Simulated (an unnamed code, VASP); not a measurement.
## Cd: VASP beside the unnamed code

Contents of INCAR:

```
ALGO = Normal
EDIFF = 1E-6
ENCUT = 520
GGA = PE
ISIF = 2
ISMEAR = -1
LASPH = T
LCHARG = T
LELF = T
LREAL = F
LVHAR = T
LWAVE = F
NBANDS = 19
NELM = 100
PREC = Accurate
SIGMA = 0.05
```

File KPOINTS:

```
k-points
0
Gamma
  14 14 7
```

The input POSCAR:

```
Cd
1.0
    2.9986007155      0.0000000000      0.0000000000
   -1.4993003577      2.5968643954      0.0000000000
    0.0000000000      0.0000000000      5.6548540644
Cd
2
Direct
    0.3333333333      0.6666666667      0.2500000000
    0.6666666667      0.3333333333      0.7500000000
```

Input for the unnamed code:

```yaml
crystal:
  lattice:
    - [2.9986007155, 0.0, 0.0]
    - [-1.4993003577, 2.5968643954, 0.0]
    - [0.0, 0.0, 5.6548540644]
  atoms:
    - { symbol: Cd, position: [0.3333333333, 0.6666666667, 0.25] }
    - { symbol: Cd, position: [0.6666666667, 0.3333333333, 0.75] }
kpoints:
  mp_grid: { grid: [14, 14, 7] }
  band_path:
    path:
      - [0.0, 0.0, 0.0]
      - [0.5, 0.0, 0.0]
      - [0.3333333333, 0.3333333333, 0.0]
      - [0.0, 0.0, 0.0]
      - [0.0, 0.0, 0.5]
      - [0.5, 0.0, 0.5]
      - [0.3333333333, 0.3333333333, 0.5]
      - [0.0, 0.0, 0.5]
      - [0.5, 0.0, 0.5]
    npoints: 5
scf:
  occupations: { method: fermi_dirac, width: 0.05 }
hamiltonian:
  xc: pbe
  pseudopotentials: { kind: all_electron, lapw: { basis_error: 0.00025 } }
output:
  forces: true
  stress: true
  eigenvalues: true
```

Change from the starting cell: volume scaled by 1.02.

Alike in both runs: task single point; functional PBE; k mesh 14 × 14 × 7; occupations fermi-dirac, width 0.05 eV; no spin polarisation.

|  | VASP | unnamed code |
| --- | --- | --- |
| version | VASP 6.6.1 | unnamed code |
| potentials or method | VASP PAW PBE potentials, release 64 (Cd), cutoff 520 eV | all-electron LAPW, scalar-relativistic |

The unnamed code gave:

* pressure (GPa): 1.8
* traceless stress, the component that is largest in VASP (GPa): -0.60

**Question.** Estimate VASP's values.

**Answer.** Pressure (GPa): 2.2; traceless stress, the component that is largest in VASP (GPa): -0.74.

The unnamed code ran all-electron here, and VASP with PAW potentials.

Time and hardware:

|  | VASP | unnamed code |
| --- | --- | --- |
| wall time | not given | 31 s |
| run on | 1 core | 1 thread |
| processor | Intel Xeon 8259CL | Arm Neoverse V1 |
| launch command | `mpirun -np 1 vasp_std > vasp.out` | `dft run input.yaml --threads 1 --pin off --max-ram 3072MiB --backend cpu --events-out ev --progress --plain --runs-dir out` |

Each time is that of a single run on a shared host, so it is rough. A run may also have computed things that aren't shown. The unnamed code was a development build. These times show the scale of the cost.
